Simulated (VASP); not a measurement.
# HgTe (C2/c) in VASP: a series of runs, part 2 of 2

VASP 6.6.1. Earlier steps stand in the parts before.

### 4 Single point, PBE (strain +0.0525 x Voigt [0, 0, 0, 0, 1, 0])

INCAR

```
PREC     = Accurate       # precision mode
ENCUT    = 520            # plane-wave cutoff, eV
EDIFF    = 1E-6           # SCF threshold, eV
ISMEAR   = 0              # smearing method
SIGMA    = 0.15           # smearing width, eV
LREAL    = F              # projectors in reciprocal space
LASPH    = T              # aspherical terms in the spheres
NELM     = 60             # most SCF steps
ALGO     = Normal         # electronic algorithm
ISIF     = 2              # what is computed and relaxed
LWAVE    = F              # write WAVECAR
LCHARG   = F              # write CHGCAR
GGA      = PE             # functional
NBANDS   = 26             # bands
```

KPOINTS

```
regular mesh
0
Gamma
  10 10 8
```

POSCAR

```
HgTe
1.0
    2.9664296394     -3.4783879297      0.0778687780
    2.9664296394      3.4783879297      0.0778687780
    0.1543021420      0.0000000000      5.8781768394
Hg Te
2 2
Direct
    0.3319444959      0.6680555041      0.7500000000
    0.6680555041      0.3319444959      0.2500000000
    0.7707545029      0.2292454971      0.7500000000
    0.2292454971      0.7707545029      0.2500000000
```

Potentials or basis: VASP PAW PBE potentials, release 64 (Hg, Te).

On the command line:

```
> cat potpaw_PBE.64/Hg/POTCAR potpaw_PBE.64/Te/POTCAR > POTCAR
> mpirun -np 1 vasp_std > vasp.out
```

OUTCAR:

```text
PREC = Accurate
   ENCUT = 520
   EDIFF = 1E-6
   ISMEAR = 0
   LREAL = F
   LASPH = T
   NELM = 60
   ISIF = 2
   GGA = PE

 ion  position               nearest neighbor table
   1  0.332  0.668  0.750-   3 3.00   3 3.00   4 3.03   4 3.03   3 3.05   2 3.76   2 3.76
   2  0.668  0.332  0.250-   4 3.00   4 3.00   3 3.03   3 3.03   4 3.05   1 3.76   1 3.76
   3  0.771  0.229  0.750-   1 3.00   1 3.00   2 3.03   2 3.03   1 3.05
   4  0.229  0.771  0.250-   2 3.00   2 3.00   1 3.03   1 3.03   2 3.05

  LATTYP: Found a base centered monoclinic cell.
 ALAT       =     5.9349029822
 B/A-ratio  =     1.1721802160
 C/A-ratio  =     0.9907831221
 COS(beta)  =    -0.0524638491

  Lattice vectors:

 A1 = (  -2.9664296394,   3.4783879297,  -0.0778687780)
 A2 = (  -2.9664296394,  -3.4783879297,  -0.0778687780)
 A3 = (   0.1543021420,   0.0000000000,   5.8781768394)

Analysis of symmetry for initial positions (statically):
=====================================================================
 Subroutine PRICEL returns:
 Original cell was already a primitive cell.

 Routine SETGRP: Setting up the symmetry group for a
 base centered monoclinic supercell.

 Subroutine GETGRP returns: Found  4 space group operations
 (whereof  2 operations were pure point group operations)
 out of a pool of  4 trial point group operations.

The static configuration has the point symmetry S_2 .
 The point group associated with its full space group is C_2h.

Analysis of symmetry for dynamics (positions and initial velocities):
=====================================================================
 Subroutine PRICEL returns:
 Original cell was already a primitive cell.

 Routine SETGRP: Setting up the symmetry group for a
 base centered monoclinic supercell.

 Subroutine GETGRP returns: Found  4 space group operations
 (whereof  2 operations were pure point group operations)
 out of a pool of  4 trial point group operations.

The dynamic configuration has the point symmetry S_2 .
 The point group associated with its full space group is C_2h.

 Subroutine INISYM returns: Found  4 space group operations
 (whereof  2 operations are pure point group operations),
 and found     1 'primitive' translations

----------------------------------------------------------------------------------------

                                     Primitive cell

  volume of cell :     121.2231

  direct lattice vectors                    reciprocal lattice vectors
     2.966429639 -3.478387930  0.077868778     0.168669016 -0.143744749 -0.004427562
     2.966429639  3.478387930  0.077868778     0.168669016  0.143744749 -0.004427562
     0.154302142  0.000000000  5.878176839    -0.004468750  0.000000000  0.170238080

  length of vectors
     4.572193231  4.572193231  5.880201706     0.221656024  0.221656024  0.170296722

  position of ions in fractional coordinates (direct lattice)
     0.331944496  0.668055504  0.750000000
     0.668055504  0.331944496  0.250000000
     0.770754503  0.229245497  0.750000000
     0.229245497  0.770754503  0.250000000

  ion indices of the primitive-cell ions
   primitive index   ion index
                 1           1
                 2           2
                 3           3
                 4           4

----------------------------------------------------------------------------------------

 KPOINTS: regular mesh

Automatic generation of k-mesh.
 Grid dimensions read from file:
 generate k-points for:   10   10    8

 Generating k-lattice:

  Cartesian coordinates                     Fractional coordinates (reciprocal lattice)
     0.016866902 -0.014374475 -0.000442756     0.100000000  0.000000000 -0.000000000
     0.016866902  0.014374475 -0.000442756     0.000000000  0.100000000 -0.000000000
    -0.000558594  0.000000000  0.021279760     0.000000000  0.000000000  0.125000000

  Length of vectors
     0.022165602  0.022165602  0.021287090

  Shift w.r.t. Gamma in fractional coordinates (k-lattice)
     0.000000000  0.000000000  0.000000000

 Subroutine IBZKPT returns following result:
 ===========================================

 Found    227 irreducible k-points:

 Following reciprocal coordinates:
            Coordinates               Weight
  0.000000  0.000000  0.000000      1.000000
  0.100000 -0.000000  0.000000      4.000000
  0.200000 -0.000000  0.000000      4.000000
  0.300000  0.000000  0.000000      4.000000
  0.400000  0.000000  0.000000      4.000000
  0.500000  0.000000  0.000000      2.000000
[... 16 lines left out ...]
  0.300000  0.300000  0.000000      2.000000
  0.400000  0.300000  0.000000      4.000000
 [... further k-points ...]
   k-points           NKPTS =    227   k-points in BZ     NKDIM =    227   number of bands    NBANDS=     26
   number of dos      NEDOS =    301   number of ions     NIONS =      4
   total plane-waves  NPLWV =  62208
   dimension x,y,z NGX =    36 NGY =   36 NGZ =   48
   dimension x,y,z NGXF=    72 NGYF=   72 NGZF=   96
   ions per type =               2   2
   NGX,Y,Z   is equivalent  to a cutoff of  13.09, 13.09, 13.57 a.u.
   NGXF,Y,Z  is equivalent  to a cutoff of  26.18, 26.18, 27.14 a.u.
 SYSTEM =  unknown system
   PREC   = accura    normal or accurate (medium, high low for compatibility)
   ISTART =      0    job   : 0-new  1-cont  2-samecut
   ICHARG =      2    charge: 1-file 2-atom 10-const
   ISPIN  =      1    spin polarized calculation?
   LNONCOLLINEAR =      F non collinear calculations
   LSORBIT =      F    spin-orbit coupling
   LASPH  =      T    aspherical Exc in radial PAW
   ENCUT  =  520.0 eV  38.22 Ry    6.18 a.u.   8.50  8.50 10.93*2*pi/ulx,y,z
   NELM   =     60;   NELMIN=  2; NELMDL= -5     # of ELM steps
   EDIFF  = 0.1E-05   stopping-criterion for ELM
   LREAL  =      F    real-space projection
   EDIFFG = 0.1E-04   stopping-criterion for IOM
   NSW    =      0    number of steps for IOM
   IBRION =     -1    ionic relax: 0-MD 1-quasi-New 2-CG
   NFREE  =      0    steps in history (QN), initial steepest desc. (CG)
   ISIF   =      2    stress and relaxation
   ISYM   =      2    0-nonsym 1-usesym 2-fastsym
   POTIM  = 0.5000    time-step for ionic-motion
   TEBEG  =    0.0;   TEEND  =   0.0 temperature during run
   PSTRESS=    0.0 pullay stress
   NELECT =      36.0000    total number of electrons
   NUPDOWN=      -1.0000    fix difference up-down
   EMIN   =  10.00;   EMAX   =-10.00  energy-range for DOS
   EFERMI =   0.00;   METHOD = LEGACY
   ISMEAR =     0;   SIGMA  =   0.15  broadening in eV -4-tet -1-fermi 0-gaus
   EFERMI_NEDOS =   21; number of points for ismear=-14 and -15
   IALGO  =     38    algorithm
   IMIX   =      4    mixing-type and parameters
     AMIX     =   0.40;   BMIX     =  1.00
     AMIX_MAG =   1.60;   BMIX_MAG =  1.00
  volume/ion in A,a.u.               =      30.31       204.51
  Fermi-wavevector in a.u.,A,eV,Ry     =   1.092229  2.064014 16.231276  1.192965
  Thomas-Fermi vector in A             =   2.228491
   LORBIT       =      0    0 simple, 1 ext, 2 COOP (PROOUT), +10 PAW based schemes
   GGA     = PE    functional components
   LHFCALC =     F    Hartree Fock is set to
   AEXX    =    0.0000 exact exchange contribution
   IVDW    =     0    specifies the selected vdW correction
   LEPSILON=     F    determine dielectric tensor
   LRPA    =     F    only Hartree local field effects (RPA)
 non-spin polarized calculation
 Gauss-broadening in eV      SIGMA  =   0.15
  energy-cutoff  :      520.00
  volume of cell :      121.22
 maximum number of plane-waves:      3289
 NGX is ok and might be reduce to    36
   NGX = 17   NGY = 17   NGZ = 21

 number of electron      36.0000002 magnetization

 Free energy of the ion-electron system (eV)
  ---------------------------------------------------
  ext. energy  EPLUGINS =         0.00000000
  ---------------------------------------------------
  free energy    TOTEN  =        -6.63467505 eV

  energy without entropy =       -6.61708678  energy(sigma->0) =       -6.62588091

 E-fermi :   3.7367     XC(G=0):  -9.5236

 val. band max:        3.7361577849   @ k =   0.4000   0.2000   0.5000
 cond. band min:       3.7410373307   @ k =   0.5000   0.1000   0.3750
 fundamental gap:      0.0048795458
 Fermi energy:         3.7366698700

 k-point     1 :       0.0000    0.0000    0.0000
  band No.  band energies     occupation
      1      -8.0227      2.00000
      2      -6.9766      2.00000
      3      -3.0135      2.00000
      4      -2.8973      2.00000
      5      -2.8887      2.00000
      6      -2.8691      2.00000
[... 685 lines left out ...]
     25      10.8115      0.00000
     26      11.4431      0.00000

 [... further k-points ...]
[... 5 lines left out ...]
  --------------------------------------------------------------------------------------
  -------------------------------------------------------------------------------------
  Total        0.1256726      0.0037922      0.1100450      0.0000000      0.0000000     -0.5562145
  in kB        1.6609851      0.0501205      1.4544387      0.0000000      0.0000000     -7.3513571
  external PRESSURE =       1.0551814 kB  Pullay stress =       0.0000000 kB

 VOLUME and BASIS-vectors are now :
 -----------------------------------------------------------------------------
  energy-cutoff  :      520.00
  volume of cell :      121.22
      direct lattice vectors                 reciprocal lattice vectors
     2.966429639 -3.478387930  0.077868778     0.168669016 -0.143744749 -0.004427562
     2.966429639  3.478387930  0.077868778     0.168669016  0.143744749 -0.004427562
     0.154302142  0.000000000  5.878176839    -0.004468750  0.000000000  0.170238080

 POSITION                                       TOTAL-FORCE (eV/Angst)
 -----------------------------------------------------------------------------------
      3.08216      1.16912      4.48650        -0.000000     -0.002156      0.000000
      3.00501     -1.16912      1.54741        -0.000000      0.002156     -0.000000
      3.08216     -1.88358      4.48650         0.000000     -0.006294     -0.000000
      3.00501      1.88358      1.54741         0.000000      0.006294      0.000000
 -----------------------------------------------------------------------------------
    total drift:                                0.000000      0.000000      0.000000

  FREE ENERGIE OF THE ION-ELECTRON SYSTEM (eV)
  ---------------------------------------------------
  free  energy   TOTEN  =        -6.6346750508 eV

  energy  without entropy=       -6.6170867757  energy(sigma->0) =       -6.62588091
```

Wall time 7.4 min (1 thread of Intel Xeon 6975P-C, shared host); peak memory 0.7 GiB.

Results:

```
Free energy            : -6.6347 eV
Pressure               : 0.1 GPa
Largest force          : 0.006 eV/Å
Band gap on the k mesh : zero (band 18 reaches 4.37 eV, above the bottom of band 19 at 2.34 eV)
```

Forces on the atoms (eV/Å):
```
Hg   0.000 -0.002  0.000
Hg   0.000  0.002  0.000
Te   0.000 -0.006  0.000
Te   0.000  0.006  0.000
```

Stress tensor (GPa, compression positive):
```
 0.17  0.00 -0.74
 0.00  0.01  0.00
-0.74  0.00  0.15
```

Caveat: the cell differs from its parent crystal (strain +0.0525 x Voigt [0, 0, 0, 0, 1, 0]); spin-orbit coupling is left out, which moves the levels of the heavy elements.

### 5 Single point, PBE (strain +0.0375 x Voigt [0, 0, 0, 0, 1, 0])

INCAR

```
ALGO = Normal
EDIFF = 1E-7
ENCUT = 520
GGA = PE
ISIF = 2
ISMEAR = 0
LASPH = T
LCHARG = F
LREAL = F
LWAVE = F
NBANDS = 26
NELM = 80
PREC = Accurate
SIGMA = 0.15
```

KPOINTS

```
k-points
0
Gamma
  10 10 8
```

POSCAR

```
HgTe
1.0
    2.9664296394     -3.4783879297      0.0556205557
    2.9664296394      3.4783879297      0.0556205557
    0.1102158157      0.0000000000      5.8781768394
Hg Te
2 2
Direct
    0.3319444959      0.6680555041      0.7500000000
    0.6680555041      0.3319444959      0.2500000000
    0.7707545029      0.2292454971      0.7500000000
    0.2292454971      0.7707545029      0.2500000000
```

On the command line:

```
> cat potpaw_PBE.64/Hg/POTCAR potpaw_PBE.64/Te/POTCAR > POTCAR
> mpirun -np 1 vasp_std > vasp.out
```

Wall time 9 min (1 thread of Intel Xeon 6975P-C, shared host); peak memory 0.71 GiB.

It converged, with:

| Quantity | Value |
| --- | --- |
| Free energy | -6.6419 eV |
| Pressure | 0.1 GPa |
| Largest force | 0.007 eV/Å |
| Band gap on the k mesh | zero (band 18 reaches 4.34 eV, above the bottom of band 19 at 2.25 eV) |

Forces in eV/Å, atoms in the order of the input:
```
Hg   0.000 -0.001  0.000
Hg   0.000  0.001  0.000
Te   0.000 -0.007  0.000
Te   0.000  0.007  0.000
```

Stress tensor (GPa, compression positive):
```
 0.15  0.00 -0.53
 0.00  0.04  0.00
-0.53  0.00  0.14
```

Levels at points of the mesh, in eV from the Fermi level:
```tsv
k point	band 15	band 16	band 17	band 18	band 19	band 20	band 21	band 22
(0.00, 0.00, 0.00)	-2.50	-2.24	-0.93	-0.43	-0.42	-0.10	4.22	5.46
(0.50, 0.00, 0.00)	-2.43	-1.88	-0.65	-0.62	1.54	2.61	3.32	4.49
(0.50, 0.50, 0.00)	-2.24	-2.14	-1.89	-1.78	-1.48	-1.14	3.72	5.40
(0.00, 0.00, 0.50)	-1.74	-1.74	-0.98	-0.98	1.47	1.47	4.91	4.91
(0.50, 0.00, 0.50)	-0.79	-0.75	0.38	0.51	2.05	2.17	3.78	3.90
(0.50, 0.50, 0.50)	-2.85	-2.85	-2.77	-2.77	2.15	2.15	5.36	5.36
```

Caveat: the cell differs from its parent crystal (strain +0.0375 x Voigt [0, 0, 0, 0, 1, 0]); spin-orbit coupling is left out, which moves the levels of the heavy elements.

### 6 Overview

| cell | gap on the mesh (eV) | pressure (GPa) | largest force (eV/Å) |
| --- | --- | --- | --- |
| a = 4.572, b = 4.572, c = 5.881 Å, angles 92.2, 92.2, 99.1°, 4 atoms | none | 0.1 | 0.01 |
| a = 4.572, b = 4.572, c = 5.880 Å, angles 88.3, 88.3, 99.1°, 4 atoms | none | 0.1 | 0.01 |
| a = 4.572, b = 4.572, c = 5.880 Å, angles 88.0, 88.0, 99.1°, 4 atoms | none | 0.1 | 0.01 |
| a = 4.572, b = 4.572, c = 5.879 Å, angles 88.6, 88.6, 99.1°, 4 atoms | none | 0.1 | 0.01 |

Alike in all rows: task single point; level PBE; potentials or basis VASP PAW PBE potentials, release 64 (Hg, Te); no spin polarisation; k mesh 10 × 10 × 8; cutoff (eV) 520; smearing gaussian 0.15 eV.

Caveats: spin-orbit coupling is left out, which moves the levels of the heavy elements.

Absolute energies hang on the potentials; compare differences alone.
